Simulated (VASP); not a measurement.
# HoAuF4 (I4/mmm) in VASP: further runs

The runs below take HoAuF4 through relaxation of cell and atoms, with PBE.

Program: VASP 6.6.1. These are calculated values, not measurements. Logs are shortened: lines on timing, memory, paths and dates and some standing lists are left out, and cuts for length are marked.

### Step 1. The cell of the first run

It takes space group I4/mmm (No. 139, tetragonal). The conventional cell has a = 4.585 Å, b = 4.585 Å, c = 9.322 Å, α = 90.00°, β = 90.00°, γ = 90.00°. Within 3.3 Å of Ho (site symmetry 4/mmm) lie 8 F at 2.41 Å and 4 Au at 3.24 Å. Within 3.3 Å of Au (site symmetry 4/mmm) lie 8 F at 2.41 Å and 4 Ho at 3.24 Å. F (site symmetry 2mm) has 1 F at 1.51 Å within 2.0 Å.

The cell was generated, and may not be a known phase.

### Step 2. Relaxation of cell and atoms, PBE

INCAR

```
SYSTEM = HoAuF4
PREC = Accurate
ENCUT = 600
EDIFF = 1E-7
ISMEAR = 0
SIGMA = 0.15
LREAL = .False.
LASPH = .True.
NELM = 200
ALGO = Normal
ISIF = 3
LWAVE = .False.
LCHARG = .False.
GGA = PE
IBRION = 2
NSW = 36
EDIFFG = -0.08
GGA_COMPAT = .False.
NELMIN = 4
LMAXMIX = 6
```

KPOINTS

```
regular mesh
0
Gamma
  4 4 4
  0 0 0
```

POSCAR

```
HoAuF4
1.0
   -2.2925102600      2.2925102600      4.6608971700
    2.2925102600     -2.2925102600      4.6608971700
    2.2925102600      2.2925102600     -4.6608971700
Ho Au F
1 1 4
Direct
    0.5000000000      0.5000000000      0.0000000000
    0.0000000000      0.0000000000      0.0000000000
    0.9189875600      0.4189875600      0.5000000000
    0.4189875600      0.9189875600      0.5000000000
    0.0810124400      0.5810124400      0.5000000000
    0.5810124400      0.0810124400      0.5000000000
```

Potentials or basis: VASP PAW PBE potentials, release 64 (Ho_3, Au, F), 4f in core.

Started as:

```
$ cat potpaw_PBE.64/Ho_3/POTCAR potpaw_PBE.64/Au/POTCAR potpaw_PBE.64/F/POTCAR > POTCAR
$ mpirun -np 1 vasp_std > vasp.out
```

OUTCAR:

```text
SYSTEM = HoAuF4
   PREC = Accurate
   ENCUT = 600
   EDIFF = 1E-7
   ISMEAR = 0
   LREAL = .False.
   LASPH = .True.
   NELM = 200
   ISIF = 3
   GGA = PE
   IBRION = 2
   NSW = 36
   EDIFFG = -0.08
   NELMIN = 4

 ion  position               nearest neighbor table
   1  0.500  0.500  0.000-   5 2.41   6 2.41   3 2.41   4 2.41   5 2.41   6 2.41   4 2.41   3 2.41
                             2 3.24   2 3.24   2 3.24   2 3.24
   2  0.000  0.000  0.000-   6 2.41   5 2.41   3 2.41   4 2.41   5 2.41   6 2.41   3 2.41   4 2.41
                             1 3.24   1 3.24   1 3.24   1 3.24
   3  0.919  0.419  0.500-   5 1.51   2 2.41   1 2.41   1 2.41   2 2.41
   4  0.419  0.919  0.500-   6 1.51   1 2.41   2 2.41   1 2.41   2 2.41
   5  0.081  0.581  0.500-   3 1.51   2 2.41   1 2.41   2 2.41   1 2.41
   6  0.581  0.081  0.500-   4 1.51   2 2.41   1 2.41   1 2.41   2 2.41

  LATTYP: Found a body centered tetragonal cell.
 ALAT       =     4.5850205200
 C/A-ratio  =     2.0330976272

  Lattice vectors:

 A1 = (  -2.2925102600,   2.2925102600,   4.6608971700)
 A2 = (   2.2925102600,  -2.2925102600,   4.6608971700)
 A3 = (   2.2925102600,   2.2925102600,  -4.6608971700)

Analysis of symmetry for initial positions (statically):
=====================================================================
 Subroutine PRICEL returns:
 Original cell was already a primitive cell.

 Routine SETGRP: Setting up the symmetry group for a
 body centered tetragonal supercell.

 Subroutine GETGRP returns: Found 16 space group operations
 (whereof 16 operations were pure point group operations)
 out of a pool of 16 trial point group operations.

The static configuration has the point symmetry D_4h.

Analysis of symmetry for dynamics (positions and initial velocities):
=====================================================================
 Subroutine PRICEL returns:
 Original cell was already a primitive cell.

 Routine SETGRP: Setting up the symmetry group for a
 body centered tetragonal supercell.

 Subroutine GETGRP returns: Found 16 space group operations
 (whereof 16 operations were pure point group operations)
 out of a pool of 16 trial point group operations.

The dynamic configuration has the point symmetry D_4h.

 Subroutine INISYM returns: Found 16 space group operations
 (whereof 16 operations are pure point group operations),
 and found     1 'primitive' translations

----------------------------------------------------------------------------------------

                                     Primitive cell

  volume of cell :      97.9833

  direct lattice vectors                    reciprocal lattice vectors
    -2.292510260  2.292510260  4.660897170     0.000000000  0.218101532  0.107275484
     2.292510260 -2.292510260  4.660897170     0.218101532  0.000000000  0.107275484
     2.292510260  2.292510260 -4.660897170     0.218101532  0.218101532  0.000000000

  length of vectors
     5.677602400  5.677602400  5.677602400     0.243056182  0.243056182  0.308442145

  position of ions in fractional coordinates (direct lattice)
     0.500000000  0.500000000  0.000000000
     0.000000000  0.000000000  0.000000000
     0.918987560  0.418987560  0.500000000
     0.418987560  0.918987560  0.500000000
     0.081012440  0.581012440  0.500000000
     0.581012440  0.081012440  0.500000000

  ion indices of the primitive-cell ions
   primitive index   ion index
                 1           1
                 2           2
                 3           3
                 4           4
                 5           5
                 6           6

----------------------------------------------------------------------------------------

 KPOINTS: regular mesh

Automatic generation of k-mesh.
 Grid dimensions read from file:
 generate k-points for:    4    4    4

 Generating k-lattice:

  Cartesian coordinates                     Fractional coordinates (reciprocal lattice)
     0.000000000  0.054525383  0.026818871     0.250000000  0.000000000 -0.000000000
     0.054525383  0.000000000  0.026818871     0.000000000  0.250000000 -0.000000000
     0.054525383  0.054525383  0.000000000     0.000000000  0.000000000  0.250000000

  Length of vectors
     0.060764046  0.060764046  0.077110536

  Shift w.r.t. Gamma in fractional coordinates (k-lattice)
     0.000000000  0.000000000  0.000000000

 Subroutine IBZKPT returns following result:
 ===========================================

 Found     13 irreducible k-points:

 Following reciprocal coordinates:
            Coordinates               Weight
  0.000000  0.000000  0.000000      1.000000
  0.250000  0.000000 -0.000000      8.000000
  0.500000  0.000000 -0.000000      4.000000
  0.250000  0.250000 -0.000000      8.000000
  0.500000  0.250000 -0.000000     16.000000
 -0.250000  0.250000  0.000000      4.000000
  0.500000  0.500000 -0.000000      2.000000
  0.250000  0.250000  0.250000      2.000000
 -0.250000  0.250000  0.250000      4.000000
  0.500000  0.500000  0.250000      4.000000
 -0.250000  0.500000  0.250000      8.000000
 -0.250000 -0.250000  0.250000      2.000000
  0.500000  0.500000  0.500000      1.000000
   k-points           NKPTS =     13   k-points in BZ     NKDIM =     13   number of bands    NBANDS=     28
   number of dos      NEDOS =    301   number of ions     NIONS =      6
   total plane-waves  NPLWV = 110592
   dimension x,y,z NGX =    48 NGY =   48 NGZ =   48
   dimension x,y,z NGXF=    96 NGYF=   96 NGZF=   96
   ions per type =               1   1   4
   NGX,Y,Z   is equivalent  to a cutoff of  14.05, 14.05, 14.05 a.u.
   NGXF,Y,Z  is equivalent  to a cutoff of  28.11, 28.11, 28.11 a.u.
 SYSTEM =  HoAuF4
   PREC   = accura    normal or accurate (medium, high low for compatibility)
   ISTART =      0    job   : 0-new  1-cont  2-samecut
   ICHARG =      2    charge: 1-file 2-atom 10-const
   ISPIN  =      1    spin polarized calculation?
   LNONCOLLINEAR =      F non collinear calculations
   LSORBIT =      F    spin-orbit coupling
   LASPH  =      T    aspherical Exc in radial PAW
   ENCUT  =  600.0 eV  44.10 Ry    6.64 a.u.  11.34 11.34 11.34*2*pi/ulx,y,z
   NELM   =    200;   NELMIN=  4; NELMDL= -5     # of ELM steps
   EDIFF  = 0.1E-06   stopping-criterion for ELM
   LREAL  =      F    real-space projection
   EDIFFG = -.8E-01   stopping-criterion for IOM
   NSW    =     36    number of steps for IOM
   IBRION =      2    ionic relax: 0-MD 1-quasi-New 2-CG
   NFREE  =      1    steps in history (QN), initial steepest desc. (CG)
   ISIF   =      3    stress and relaxation
   ISYM   =      2    0-nonsym 1-usesym 2-fastsym
   POTIM  = 0.5000    time-step for ionic-motion
   TEBEG  =    0.0;   TEEND  =   0.0 temperature during run
   PSTRESS=    0.0 pullay stress
   NELECT =      48.0000    total number of electrons
   NUPDOWN=      -1.0000    fix difference up-down
   EMIN   =  10.00;   EMAX   =-10.00  energy-range for DOS
   EFERMI =   0.00;   METHOD = LEGACY
   ISMEAR =     0;   SIGMA  =   0.15  broadening in eV -4-tet -1-fermi 0-gaus
   EFERMI_NEDOS =   21; number of points for ismear=-14 and -15
   IALGO  =     38    algorithm
   IMIX   =      4    mixing-type and parameters
     AMIX     =   0.40;   BMIX     =  1.00
     AMIX_MAG =   1.60;   BMIX_MAG =  1.00
  volume/ion in A,a.u.               =      16.33       110.20
  Fermi-wavevector in a.u.,A,eV,Ry     =   1.290539  2.438766 22.660388  1.665492
  Thomas-Fermi vector in A             =   2.422365
   LORBIT       =      0    0 simple, 1 ext, 2 COOP (PROOUT), +10 PAW based schemes
   GGA     = PE    functional components
   LHFCALC =     F    Hartree Fock is set to
   AEXX    =    0.0000 exact exchange contribution
   IVDW    =     0    specifies the selected vdW correction
   LEPSILON=     F    determine dielectric tensor
   LRPA    =     F    only Hartree local field effects (RPA)
 conjugate gradient relaxation of ions
 non-spin polarized calculation
 Gauss-broadening in eV      SIGMA  =   0.15
  energy-cutoff  :      600.00
  volume of cell :       97.98
 maximum number of plane-waves:      3288
 NGX is ok and might be reduce to    48

--------------------------------------- Ionic step        1  -------------------------------------------

 number of electron      48.0000009 magnetization

 Free energy of the ion-electron system (eV)
  ---------------------------------------------------
  ext. energy  EPLUGINS =         0.00000000
  ---------------------------------------------------
  free energy    TOTEN  =       -17.16870198 eV

  energy without entropy =      -17.10431769  energy(sigma->0) =      -17.13650983

------------------------ aborting loop because EDIFF is reached ----------------------------------------

  FORCE on cell =-STRESS in cart. coord.  units (eV):
  Direction    XX          YY          ZZ          XY          YZ          ZX
  --------------------------------------------------------------------------------------
  -------------------------------------------------------------------------------------
  Total        1.5852742      1.5852742     57.7684760      0.0000000     -0.0000000      0.0000000
  in kB       25.9216645     25.9216645    944.6031823      0.0000000     -0.0000000      0.0000000
  external PRESSURE =     332.1488371 kB  Pullay stress =       0.0000000 kB
[... 101 lines left out ...]
  FREE ENERGIE OF THE ION-ELECTRON SYSTEM (eV)
  ---------------------------------------------------
  free  energy   TOTEN  =       -18.8663524061 eV

  energy  without entropy=      -18.8065265124  energy(sigma->0) =      -18.83643946

 E-fermi :  -0.4133     XC(G=0):  -8.7378

 val. band max:       -0.8054045182   @ k =   0.5000   0.5000   0.5000
 cond. band min:      -0.1090029068   @ k =   0.0000   0.0000   0.0000
 fundamental gap:      0.6964016114
 Fermi energy:        -0.4133062119

 k-point     1 :       0.0000    0.0000    0.0000
  band No.  band energies     occupation
      1     -25.0974      2.00000
      2     -24.9999      2.00000
      3     -24.9999      2.00000
      4     -21.5865      2.00000
      5     -21.3016      2.00000
      6     -21.2445      2.00000
[... 392 lines left out ...]
     27       4.0659      0.00000
     28       4.3108      0.00000

[... ionic steps 4 to 12 ...]

--------------------------------------- Ionic step       13  -------------------------------------------

 number of electron      48.0000010 magnetization

------------------------ aborting loop because EDIFF is reached ----------------------------------------

  FORCE on cell =-STRESS in cart. coord.  units (eV):
  Direction    XX          YY          ZZ          XY          YZ          ZX
  --------------------------------------------------------------------------------------
  -------------------------------------------------------------------------------------
  Total        0.7898522      0.7898522      0.0367966      0.0000000     -0.0000000      0.0000000
  in kB       13.3254229     13.3254229      0.6207881      0.0000000     -0.0000000      0.0000000
  external PRESSURE =       9.0905446 kB  Pullay stress =       0.0000000 kB
[... 65 lines left out ...]
  energy  without entropy=      -29.1700199241  energy(sigma->0) =      -29.17002212

--------------------------------------- Ionic step       15  -------------------------------------------

 number of electron      47.9999999 magnetization

 Free energy of the ion-electron system (eV)
  ---------------------------------------------------
  ext. energy  EPLUGINS =         0.00000000
  ---------------------------------------------------
  free energy    TOTEN  =       -29.17097214 eV

  energy without entropy =      -29.17096723  energy(sigma->0) =      -29.17096968

 E-fermi :   1.2989     XC(G=0):  -9.2977

 val. band max:        0.8460093331   @ k =   0.5000   0.5000   0.5000
 cond. band min:       1.6778676264   @ k =   0.0000   0.0000   0.0000
 fundamental gap:      0.8318582933
 Fermi energy:         1.2988639846

 k-point     1 :       0.0000    0.0000    0.0000
  band No.  band energies     occupation
      1     -23.2319      2.00000
      2     -22.8670      2.00000
      3     -22.8670      2.00000
      4     -21.7109      2.00000
      5     -21.3734      2.00000
      6     -21.0267      2.00000
[... 425 lines left out ...]
  FREE ENERGIE OF THE ION-ELECTRON SYSTEM (eV)
  ---------------------------------------------------
  free  energy   TOTEN  =       -29.1709721437 eV

  energy  without entropy=      -29.1709672259  energy(sigma->0) =      -29.17096968

 reached required accuracy - stopping structural energy minimisation
```

Run time: 9.4 min. Hardware: 1 thread of Intel Xeon 6975P-C (Granite Rapids), shared host; peak memory 0.38 GiB.

Results:

- Free energy: -29.1710 eV
- Relaxed volume: 16.26 Å³/atom
- Relaxed cell: a = 6.229 Å, b = 6.229 Å, c = 6.229 Å, α = 140.36°, β = 140.36°, γ = 57.31°
- Space group after relaxing (to 0.1 Å): I4/mmm (No. 139)
- Energy gained by relaxing: 2000.4 meV/atom
- Ionic steps: 15
- Pressure after relaxing: -0.5 GPa
- Largest force after relaxing: 0.074 eV/Å
- Band gap on the k mesh: 0.83 eV (least direct gap 0.85 eV)

Forces on the atoms (eV/Å):
```
Ho   0.000  0.000  0.000
Au   0.000  0.000  0.000
F    0.000  0.000  0.074
F    0.000  0.000  0.074
F    0.000  0.000 -0.074
F    0.000  0.000 -0.074
```

The path:
| step | energy change (eV) | largest force (eV/Å) | pressure (GPa) | volume (Å³) |
| --- | --- | --- | --- | --- |
| 1 | 0.0000 | 19.5069 | 33.21 | 97.98 |
| 2 | 0.9123 | 1.0717 | -17.54 | 147.18 |
| 3 | -1.6977 | 2.3849 | -16.85 | 139.16 |
| 4 | -4.5412 | 3.0291 | -17.16 | 131.72 |
| 5 | -9.9560 | 1.9638 | -14.19 | 114.71 |
| 6 | -10.9999 | 0.2175 | -9.30 | 106.31 |
| 7 | -11.9060 | 0.0436 | -1.03 | 94.17 |
| 8 | -11.9384 | 0.0431 | 1.49 | 91.91 |
| 9 | -11.9386 | 0.0554 | 1.84 | 91.63 |
| 10 | -11.9657 | 0.1493 | 0.54 | 93.10 |
| 11 | -11.9694 | 0.2685 | -0.23 | 94.00 |
| 12 | -11.9809 | 0.2099 | 0.17 | 94.35 |
| 13 | -11.9911 | 0.1062 | 0.91 | 94.97 |
| 14 | -12.0013 | 0.0851 | -0.02 | 96.70 |
| 15 | -12.0023 | 0.0741 | -0.48 | 97.57 |

Final structure:
```
Ho Au F
1.0
    -2.11238    2.11238    5.46641
     2.11238   -2.11238    5.46641
     2.11238    2.11238   -5.46641
Ho Au F
1 1 4
Direct
  0.50000 0.50000 0.00000
  0.00000 0.00000 0.00000
  0.88522 0.38522 0.50000
  0.38522 0.88522 0.50000
  0.11478 0.61478 0.50000
  0.61478 0.11478 0.50000
```

Levels at points of the mesh, in eV from the valence-band top:
```csv
k point,band 20,band 21,band 22,band 23,band 24,band 25,band 26,band 27,band 28
"(0.00, 0.00, 0.00)",-2.48,-1.35,-0.56,-0.01,-0.01,0.83,4.35,5.85,6.58
"(0.50, 0.00, 0.00)",-1.94,-1.70,-1.09,-0.51,-0.02,3.07,3.58,4.17,5.17
"(0.50, 0.50, 0.00)",-2.06,-1.96,-1.30,-1.15,-0.21,2.77,4.81,5.18,5.29
"(0.50, 0.50, 0.50)",-2.30,-1.33,-0.67,0.00,0.00,1.37,4.54,5.81,5.86
```

Caveat: spin-orbit coupling is left out, which moves the levels of the heavy elements; the 4f electrons are frozen in the core, so they carry no moment and show no levels; the relaxation stopped at a loose force limit of 0.08 eV/Å, so its end isn't a converged minimum. A k mesh can miss the band edges.

(Part 1 of 2 ends here.)

The gap in the log of VASP goes by the Fermi energy; the results here count the filled bands.